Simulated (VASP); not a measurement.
MoS2, 6 atoms in the cell. The cell holds a slab with vacuum, 6 atoms: a = 3.172 Å, b = 3.172 Å, c = 43.380 Å, α = 90.00°, β = 90.00°, γ = 120.00°. 

| Item | Value |
| --- | --- |
| Program | VASP 6.6.1 |
| Task | single point |
| Functional | PBE |
| Potentials or basis | VASP PAW PBE potentials, release 64 (Mo_sv, S) |
| Cutoff | 400 eV |
| k mesh | 6 × 6 × 1 |
| Occupations | gaussian, width 0.2 eV |
| Spin | no spin polarisation |
| Dipole correction | yes |
| Further INCAR settings | ALGO = Normal; EDIFF = 1e-06; NBANDS = 35; NELMDL = -8 |

Potentials or basis: VASP PAW PBE potentials, release 64 (Mo_sv, S).

Launch:

```bash
$ cat potpaw_PBE.64/Mo_sv/POTCAR potpaw_PBE.64/S/POTCAR > POTCAR
$ mpirun -np 1 vasp_std > vasp.out
```

Hardware: 1 thread of Intel Xeon 8481C (shared host).

Problem. How long does it take, and how much memory?

Solution. Run time: 120 s on 1 thread of Intel Xeon 8481C, on a shared host, peak memory 0.39 GiB. Counts: scf iterations 28, k points 7.
